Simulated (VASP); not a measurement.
# Li (P6_3/mmc) in VASP: further runs, part 2 of 2

VASP 6.6.1. Earlier steps stand in the parts before.

## Step 3: Single point, LDA (18.96 Å³/atom)

This run uses another cell than the first one, of 18.96 Å³/atom.

INCAR

```
SYSTEM = Li
ALGO = Normal
EDIFF = 1E-6
ENCUT = 750
GGA = CA
GGA_COMPAT = .False.
ISIF = 2
ISMEAR = -1
LASPH = .True.
LCHARG = .True.
LELF = .True.
LREAL = .False.
LVHAR = .True.
LWAVE = .False.
NBANDS = 10
NELM = 120
PREC = Accurate
SIGMA = 0.05
```

KPOINTS

```
k-points
0
Gamma
  14 14 8
  0 0 0
```

POSCAR

```
Li
1.0
    2.9946687308      0.0000000000      0.0000000000
   -1.4973343654      2.5934591968      0.0000000000
    0.0000000000      0.0000000000      4.8834874880
Li
2
Direct
    0.3333333333      0.6666666667      0.2500000000
    0.6666666667      0.3333333333      0.7500000000
```

Potentials or basis: VASP PAW LDA potentials, release 64 (Li_sv).

Started as:

```sh
$ cat potpaw_LDA.64/Li_sv/POTCAR > POTCAR
$ mpirun -np 1 vasp_std > vasp.out
```

OUTCAR:

```text
SYSTEM = Li
   EDIFF = 1E-6
   ENCUT = 750
   GGA = CA
   ISIF = 2
   ISMEAR = -1
   LASPH = .True.
   LREAL = .False.
   NELM = 120
   PREC = Accurate

 ion  position               nearest neighbor table
   1  0.333  0.667  0.250-
   2  0.667  0.333  0.750-

  LATTYP: Found a hexagonal cell.
 ALAT       =     2.9946687308
 C/A-ratio  =     1.6307271111

  Lattice vectors:

 A1 = (   2.9946687308,   0.0000000000,   0.0000000000)
 A2 = (  -1.4973343654,   2.5934591968,   0.0000000000)
 A3 = (   0.0000000000,   0.0000000000,   4.8834874880)

Analysis of symmetry for initial positions (statically):
=====================================================================
 Subroutine PRICEL returns:
 Original cell was already a primitive cell.

 Routine SETGRP: Setting up the symmetry group for a
 hexagonal supercell.

 Subroutine GETGRP returns: Found 24 space group operations
 (whereof 12 operations were pure point group operations)
 out of a pool of 24 trial point group operations.

The static configuration has the point symmetry D_3d.
 The point group associated with its full space group is D_6h.

Analysis of symmetry for dynamics (positions and initial velocities):
=====================================================================
 Subroutine PRICEL returns:
 Original cell was already a primitive cell.

 Routine SETGRP: Setting up the symmetry group for a
 hexagonal supercell.

 Subroutine GETGRP returns: Found 24 space group operations
 (whereof 12 operations were pure point group operations)
 out of a pool of 24 trial point group operations.

The dynamic configuration has the point symmetry D_3d.
 The point group associated with its full space group is D_6h.

 Subroutine INISYM returns: Found 24 space group operations
 (whereof 12 operations are pure point group operations),
 and found     1 'primitive' translations

----------------------------------------------------------------------------------------

                                     Primitive cell

  volume of cell :      37.9279

  direct lattice vectors                    reciprocal lattice vectors
     2.994668731  0.000000000  0.000000000     0.333926751  0.192792700  0.000000000
    -1.497334365  2.593459197  0.000000000     0.000000000  0.385585399  0.000000000
     0.000000000  0.000000000  4.883487488     0.000000000  0.000000000  0.204771693

  length of vectors
     2.994668731  2.994668731  4.883487488     0.385585399  0.385585399  0.204771693

  position of ions in fractional coordinates (direct lattice)
     0.333333333  0.666666667  0.250000000
     0.666666667  0.333333333  0.750000000

  ion indices of the primitive-cell ions
   primitive index   ion index
                 1           1
                 2           2

----------------------------------------------------------------------------------------

 KPOINTS: k-points

Automatic generation of k-mesh.
 Grid dimensions read from file:
 generate k-points for:   14   14    8

 Generating k-lattice:

  Cartesian coordinates                     Fractional coordinates (reciprocal lattice)
     0.023851911  0.013770907  0.000000000     0.071428571  0.000000000  0.000000000
     0.000000000  0.027541814  0.000000000     0.000000000  0.071428571  0.000000000
     0.000000000  0.000000000  0.025596462     0.000000000  0.000000000  0.125000000

  Length of vectors
     0.027541814  0.027541814  0.025596462

  Shift w.r.t. Gamma in fractional coordinates (k-lattice)
     0.000000000  0.000000000  0.000000000

 Subroutine IBZKPT returns following result:
 ===========================================

 Found    120 irreducible k-points:

 Following reciprocal coordinates:
            Coordinates               Weight
  0.000000  0.000000  0.000000      1.000000
  0.071429  0.000000  0.000000      6.000000
  0.142857  0.000000  0.000000      6.000000
  0.214286  0.000000  0.000000      6.000000
  0.285714  0.000000  0.000000      6.000000
  0.357143  0.000000  0.000000      6.000000
[... 16 lines left out ...]
  0.285714  0.285714  0.000000      6.000000
  0.357143  0.285714  0.000000      6.000000
 [... further k-points ...]
   k-points           NKPTS =    120   k-points in BZ     NKDIM =    120   number of bands    NBANDS=     10
   number of dos      NEDOS =    301   number of ions     NIONS =      2
   total plane-waves  NPLWV =  37632
   dimension x,y,z NGX =    28 NGY =   28 NGZ =   48
   dimension x,y,z NGXF=    56 NGYF=   56 NGZF=   96
   ions per type =               2
   NGX,Y,Z   is equivalent  to a cutoff of  15.54, 15.54, 16.34 a.u.
   NGXF,Y,Z  is equivalent  to a cutoff of  31.09, 31.09, 32.68 a.u.
 SYSTEM =  Li
   PREC   = accura    normal or accurate (medium, high low for compatibility)
   ISTART =      0    job   : 0-new  1-cont  2-samecut
   ICHARG =      2    charge: 1-file 2-atom 10-const
   ISPIN  =      1    spin polarized calculation?
   LNONCOLLINEAR =      F non collinear calculations
   LSORBIT =      F    spin-orbit coupling
   LASPH  =      T    aspherical Exc in radial PAW
   ENCUT  =  750.0 eV  55.12 Ry    7.42 a.u.   6.69  6.69 10.90*2*pi/ulx,y,z
   NELM   =    120;   NELMIN=  2; NELMDL= -5     # of ELM steps
   EDIFF  = 0.1E-05   stopping-criterion for ELM
   LREAL  =      F    real-space projection
   EDIFFG = 0.1E-04   stopping-criterion for IOM
   NSW    =      0    number of steps for IOM
   IBRION =     -1    ionic relax: 0-MD 1-quasi-New 2-CG
   NFREE  =      0    steps in history (QN), initial steepest desc. (CG)
   ISIF   =      2    stress and relaxation
   ISYM   =      2    0-nonsym 1-usesym 2-fastsym
   POTIM  = 0.5000    time-step for ionic-motion
   TEBEG  =    0.0;   TEEND  =   0.0 temperature during run
   PSTRESS=    0.0 pullay stress
   NELECT =       6.0000    total number of electrons
   NUPDOWN=      -1.0000    fix difference up-down
   EMIN   =  10.00;   EMAX   =-10.00  energy-range for DOS
   EFERMI =   0.00;   METHOD = LEGACY
   ISMEAR =    -1;   SIGMA  =   0.05  broadening in eV -4-tet -1-fermi 0-gaus
   EFERMI_NEDOS =   21; number of points for ismear=-14 and -15
   IALGO  =     38    algorithm
   IMIX   =      4    mixing-type and parameters
     AMIX     =   0.40;   BMIX     =  1.00
     AMIX_MAG =   1.60;   BMIX_MAG =  1.00
  volume/ion in A,a.u.               =      18.96       127.97
  Fermi-wavevector in a.u.,A,eV,Ry     =   0.885399  1.673162 10.666040  0.783932
  Thomas-Fermi vector in A             =   2.006427
   LORBIT       =      0    0 simple, 1 ext, 2 COOP (PROOUT), +10 PAW based schemes
   GGA     = CA    functional components
   LHFCALC =     F    Hartree Fock is set to
   AEXX    =    0.0000 exact exchange contribution
   IVDW    =     0    specifies the selected vdW correction
   LEPSILON=     F    determine dielectric tensor
   LRPA    =     F    only Hartree local field effects (RPA)
 non-spin polarized calculation
  energy-cutoff  :      750.00
  volume of cell :       37.93
 maximum number of plane-waves:      1798
 NGX is ok and might be reduce to    28

 number of electron       5.9999997 magnetization

 Free energy of the ion-electron system (eV)
  ---------------------------------------------------
  ext. energy  EPLUGINS =         0.00000000
  ---------------------------------------------------
  free energy    TOTEN  =        -4.09839390 eV

  energy without entropy =       -4.09036237  energy(sigma->0) =       -4.09437813

 E-fermi :   0.7711     XC(G=0):  -7.3137

 val. band max:        0.7535592658   @ k =   0.1429   0.1429   0.2500
 cond. band min:       0.7902175197   @ k =   0.1429   0.0000   0.1250
 fundamental gap:      0.0366582539
 Fermi energy:         0.7711199270

 k-point     1 :       0.0000    0.0000    0.0000
  band No.  band energies     occupation
      1     -44.7186      2.00000
      2     -44.6923      2.00000
      3      -2.7942      2.00000
      4       0.7446      1.25909
      5       3.9814      0.00000
      6      13.6153      0.00000
      7      13.6153      0.00000
      8      15.0932      0.00000
      9      15.0932      0.00000
     10      15.7329      0.00000
[... 287 lines left out ...]
 k-point    24 :       0.3571    0.2857    0.0000
  band No.  band energies     occupation
      1     -44.6873      2.00000
      2     -44.6852      2.00000
      3       1.8778      0.00000
      4       2.8276      0.00000
      5       3.6954      0.00000
      6       6.9393      0.00000
      7       7.2660      0.00000
      8       7.6822      0.00000
      9       9.9667      0.00000
     10      11.7692      0.00000

 [... further k-points ...]

------------------------ aborting loop because EDIFF is reached ----------------------------------------

  FORCE on cell =-STRESS in cart. coord.  units (eV):
  Direction    XX          YY          ZZ          XY          YZ          ZX
  --------------------------------------------------------------------------------------
  -------------------------------------------------------------------------------------
  Total       -0.0342924     -0.0342924     -0.0333108     -0.0000000      0.0000000     -0.0000000
  in kB       -1.4486058     -1.4486058     -1.4071401     -0.0000000      0.0000000     -0.0000000
  external PRESSURE =      -1.4347839 kB  Pullay stress =       0.0000000 kB

 VOLUME and BASIS-vectors are now :
 -----------------------------------------------------------------------------
  energy-cutoff  :      750.00
  volume of cell :       37.93
      direct lattice vectors                 reciprocal lattice vectors
     2.994668731  0.000000000  0.000000000     0.333926751  0.192792700  0.000000000
    -1.497334365  2.593459197  0.000000000     0.000000000  0.385585399  0.000000000
     0.000000000  0.000000000  4.883487488     0.000000000  0.000000000  0.204771693

 POSITION                                       TOTAL-FORCE (eV/Angst)
 -----------------------------------------------------------------------------------
     -0.00000      1.72897      1.22087         0.000000     -0.000000      0.000000
      1.49733      0.86449      3.66262        -0.000000      0.000000      0.000000
 -----------------------------------------------------------------------------------
    total drift:                               -0.000000      0.000000      0.000000

  FREE ENERGIE OF THE ION-ELECTRON SYSTEM (eV)
  ---------------------------------------------------
  free  energy   TOTEN  =        -4.0983939007 eV

  energy  without entropy=       -4.0903623683  energy(sigma->0) =       -4.09437813
```

stdout:

```text
POSCAR found type information on POSCAR Li
 POSCAR found :  1 types and       2 ions
 scaLAPACK will be used
 LDA part: xc-table for (Slater(with rela. corr.)+CA(PZ))
 , standard interpolation
 POSCAR, INCAR and KPOINTS ok, starting setup
 FFT: planning ... GRIDC
 FFT: planning ... GRID_SOFT
 FFT: planning ... GRID
 WAVECAR not read
 entering main loop
```

It took 34 s on 1 thread of Intel Xeon 8481C, shared host; peak memory 0.18 GiB.

Results:

| Quantity | Value |
| --- | --- |
| Free energy | -4.0984 eV |
| Pressure | -0.1 GPa |
| Band gap on the k mesh | zero (bands 3 and 4 overlap by 4.40 eV) |

## Step 4: Single point, LDA

INCAR

```
SYSTEM = Li
PREC = Accurate ; ENCUT = 750
EDIFF = 1E-6 ; ISMEAR = 0
SIGMA = 0.005 ; LREAL = .False.
LASPH = .True. ; NELM = 120
ALGO = Normal ; ISIF = 2
LWAVE = .False. ; LCHARG = .True.
GGA = CA ; LELF = .True.
LVHAR = .True. ; NBANDS = 10
GGA_COMPAT = .False.
```

KPOINTS

```
regular mesh
0
Gamma
  14 14 8
  0 0 0
```

POSCAR

```
Li
1.0
    2.7264464035      0.0000000000      0.0000000000
   -1.3632232017      2.3611718474      0.0000000000
    0.0000000000      0.0000000000      4.4776208679
Li
2
Direct
    0.3333333333      0.6666666667      0.2500000000
    0.6666666667      0.3333333333      0.7500000000
```

Potentials or basis: VASP PAW LDA potentials, release 64 (Li_sv).

Started as:

```sh
$ cat potpaw_LDA.64/Li_sv/POTCAR > POTCAR
$ mpirun -np 1 vasp_std > vasp.out
```

OUTCAR:

```text
SYSTEM = Li
   PREC = Accurate
   ENCUT = 750
   EDIFF = 1E-6
   ISMEAR = 0
   LREAL = .False.
   LASPH = .True.
   NELM = 120
   ISIF = 2
   GGA = CA

 ion  position               nearest neighbor table
   1  0.333  0.667  0.250-
   2  0.667  0.333  0.750-

  LATTYP: Found a hexagonal cell.
 ALAT       =     2.7264464035
 C/A-ratio  =     1.6422919087

  Lattice vectors:

 A1 = (   2.7264464035,   0.0000000000,   0.0000000000)
[... 499 lines left out ...]

------------------------ aborting loop because EDIFF is reached ----------------------------------------

  FORCE on cell =-STRESS in cart. coord.  units (eV):
  Direction    XX          YY          ZZ          XY          YZ          ZX
  --------------------------------------------------------------------------------------
  -------------------------------------------------------------------------------------
  Total        1.1273608      1.1273608      1.1354357      0.0000000     -0.0000000      0.0000000
  in kB       62.6616234     62.6616234     63.1104464      0.0000000     -0.0000000      0.0000000
  external PRESSURE =      62.8112310 kB  Pullay stress =       0.0000000 kB

 VOLUME and BASIS-vectors are now :
 -----------------------------------------------------------------------------
  energy-cutoff  :      750.00
  volume of cell :       28.83
      direct lattice vectors                 reciprocal lattice vectors
     2.726446403  0.000000000  0.000000000     0.366777795  0.211759259  0.000000000
    -1.363223202  2.361171847  0.000000000     0.000000000  0.423518517  0.000000000
     0.000000000  0.000000000  4.477620868     0.000000000  0.000000000  0.223332888

 POSITION                                       TOTAL-FORCE (eV/Angst)
 -----------------------------------------------------------------------------------
     -0.00000      1.57411      1.11941         0.000000      0.000000      0.000000
      1.36322      0.78706      3.35822        -0.000000     -0.000000      0.000000
 -----------------------------------------------------------------------------------
    total drift:                                0.000000     -0.000000      0.000000

  FREE ENERGIE OF THE ION-ELECTRON SYSTEM (eV)
  ---------------------------------------------------
  free  energy   TOTEN  =        -3.9434323370 eV

  energy  without entropy=       -3.9433951079  energy(sigma->0) =       -3.94341372
```

stdout:

```text
POSCAR found type information on POSCAR Li
 POSCAR found :  1 types and       2 ions
 scaLAPACK will be used
 LDA part: xc-table for (Slater(with rela. corr.)+CA(PZ))
 , standard interpolation
 POSCAR, INCAR and KPOINTS ok, starting setup
 FFT: planning ... GRIDC
 FFT: planning ... GRID_SOFT
 FFT: planning ... GRID
 WAVECAR not read
 entering main loop
```

It took 28 s on 1 thread of Intel Xeon 8481C, shared host; peak memory 0.16 GiB.

What came out:

```
Free energy            : -3.9434 eV
Pressure               : 6.3 GPa
Band gap on the k mesh : zero (bands 3 and 4 overlap by 4.92 eV)
```

Levels at points of the mesh, in eV from the Fermi level:
| k point | band 1 | band 2 | band 3 | band 4 | band 5 | band 6 | band 7 |
| --- | --- | --- | --- | --- | --- | --- | --- |
| (0.00, 0.00, 0.00) | -45.08 | -45.01 | -3.83 | -0.22 | 4.27 | 15.65 | 15.65 |
| (0.50, 0.00, 0.00) | -45.01 | -44.98 | -0.17 | 1.53 | 5.73 | 7.14 | 8.19 |
| (0.00, 0.00, 0.50) | -45.04 | -45.04 | -2.65 | -2.65 | 10.01 | 10.01 | 16.80 |
| (0.50, 0.00, 0.50) | -45.00 | -45.00 | 0.71 | 0.71 | 4.85 | 4.85 | 12.27 |

Caveat: the cell stands under pressure.

## Step 5: Single point, LDA (17.45 Å³/atom)

This run uses another cell than the first one, of 17.45 Å³/atom.

INCAR

```
ALGO = Normal
EDIFF = 1E-6
ENCUT = 750
GGA_COMPAT = F
ISIF = 2
ISMEAR = -1
LASPH = T
LCHARG = F
LREAL = F
LWAVE = F
NBANDS = 10
NELM = 120
PREC = Accurate
SIGMA = 0.05
```

KPOINTS

```
k-points
0
Gamma
  14 14 8
```

POSCAR

```
Li
1.0
    2.9125813458      0.0000000000      0.0000000000
   -1.4562906729      2.5223694361      0.0000000000
    0.0000000000      0.0000000000      4.7496253639
Li
2
Direct
    0.3333333333      0.6666666667      0.2500000000
    0.6666666667      0.3333333333      0.7500000000
```

Started as:

```sh
$ cat potpaw_LDA.64/Li_sv/POTCAR > POTCAR
$ mpirun -np 1 vasp_std > vasp.out
```

Run time: 44 s. Hardware: 1 thread of Intel Xeon 8481C, shared host; peak memory 0.18 GiB.

It converged, with:

- Free energy: -4.0859 eV
- Pressure: 1.3 GPa
- Band gap on the k mesh: zero (bands 3 and 4 overlap by 4.55 eV)

Levels at points of the mesh, in eV from the Fermi level:
```csv
k point,band 1,band 2,band 3,band 4,band 5,band 6,band 7
"(0.00, 0.00, 0.00)",-45.35,-45.32,-3.66,-0.07,3.52,13.61,13.61
"(0.50, 0.00, 0.00)",-45.32,-45.31,-0.12,1.24,5.10,6.41,7.05
"(0.00, 0.00, 0.50)",-45.34,-45.34,-2.51,-2.51,8.86,8.86,14.62
"(0.50, 0.00, 0.50)",-45.31,-45.31,0.69,0.69,4.06,4.06,10.73
```

## Step 6: Overview

| cell | smearing | gap on the mesh (eV) | pressure (GPa) |
| --- | --- | --- | --- |
| a = 2.733, b = 2.733, c = 4.457 Å, angles 90.0, 90.0, 120.0°, 2 atoms | fermi-dirac 0.05 eV | none | 6.3 |
| a = 2.995, b = 2.995, c = 4.883 Å, angles 90.0, 90.0, 120.0°, 2 atoms | fermi-dirac 0.05 eV | none | -0.1 |
| a = 2.726, b = 2.726, c = 4.478 Å, angles 90.0, 90.0, 120.0°, 2 atoms | gaussian 0.005 eV | none | 6.3 |
| a = 2.913, b = 2.913, c = 4.750 Å, angles 90.0, 90.0, 120.0°, 2 atoms | fermi-dirac 0.05 eV | none | 1.3 |

Alike in all rows: task single point; level LDA; potentials or basis VASP PAW LDA potentials, release 64 (Li_sv); no spin polarisation; k mesh 14 × 14 × 8; cutoff (eV) 750.

Caveats: the cell stands under pressure (at least some runs).

Absolute energies hang on the potentials; compare differences alone.

The gap in the log of VASP goes by the Fermi energy; the results here count the filled bands.